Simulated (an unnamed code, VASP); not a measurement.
## Two plane-wave programs on LiZn2As2

```
CELL_PARAMETERS angstrom
4.01672 0.00000 0.00000
-2.00836 3.47858 0.00000
0.00000 0.00000 6.74172
ATOMIC_POSITIONS crystal
Li 0.00000 0.00000 0.00000
Zn 0.33333 0.66667 0.63154
Zn 0.66667 0.33333 0.36846
As 0.33333 0.66667 0.25784
As 0.66667 0.33333 0.74216
```

Alike in both runs: task single point; functional PBE; k mesh 6 × 6 × 4; occupations gaussian, width 0.1 eV; no spin polarisation.

|  | VASP | unnamed code |
| --- | --- | --- |
| version | VASP 6.6.1 | unnamed code |
| potentials or method | VASP PAW PBE potentials, release 64 (Li_sv, Zn, As), cutoff 520 eV | scalar-relativistic, plane waves, PAW |
| valence electrons in the cell | 37 | 57 |

The unnamed code gave:

```
gap on the k mesh at the Fermi level (eV) : none
rms of the force components (eV/Å)        : 0.333
```

Task: Which values does VASP return?

Result: gap on the k mesh at the Fermi level (eV): none; rms of the force components (eV/Å): 0.347.

Atom by atom the forces differ by 0.014 eV/Å (rms over components). A gap of «none» marks a metal or a gap that the smearing closes. The functional is the same, so the differences come from potentials, cutoffs and numerics. VASP's potentials hold 37 valence electrons a cell and the unnamed code's 57, so a difference there can come from the potentials and not from the codes.

Noted on VASP's run: the cutoff is short for stress, so the pressure is rough.

Time and hardware:

|  | VASP | unnamed code |
| --- | --- | --- |
| wall time | not given | 2.6 s |
| run on | 1 core | 2 threads |
| processor | Intel Xeon Platinum 8488C (Sapphire Rapids) | AMD EPYC 7R43 (Zen 3) |
| launch command | `mpirun -np 1 vasp_std > vasp.out` | `dft run input.yaml --threads 2 --pin off --max-ram 5120MiB --backend cpu --events-out ev --progress --plain --runs-dir out` |

Each time is that of a single run on a host shared with other jobs, which can slow it. A run may also have computed things that aren't shown. The unnamed code was a development build. These times show the scale of the cost.
